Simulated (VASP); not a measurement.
Runs of VASP 6.6.1 on RbPdCl3. The structure is that of space group Pm-3m (No. 221), or close to it. The cells are those of the table. 

```tsv
cell	gap on the mesh (eV)	pressure (GPa)
a = 4.914 Å, 5 atoms	none	-3.0
a = 4.980 Å, 5 atoms	none	-4.5
a = 4.881 Å, 5 atoms	none	-2.0
a = 5.013 Å, 5 atoms	none	(a)
a = 5.045 Å, 5 atoms	none	(b)
```

Alike in all rows: task single point; level LDA; potentials or basis VASP PAW LDA potentials, release 64 (Rb_sv, Pd, Cl); no spin polarisation; k mesh 5 × 5 × 5; cutoff (eV) 500; smearing fermi-dirac 0.1 eV.

Task: Fill in the values left out.

Result: (a) -5.2; (b) -5.7.

Caveats: the cell stands under tension (at least some runs).

A k mesh can miss the band edges, and the runs leave out spin-orbit coupling on Pd, Rb.

A gap of «none» marks levels without a gap at the run's occupations.

Timing: 5 timed runs behind this (LDA single point; inputs of 5 atoms) took 19 to 35 s of wall time each (median 28 s), on one MPI rank of Intel Xeon (Emerald Rapids) or Intel Xeon 8481C. The hosts were shared, so the times are rough.
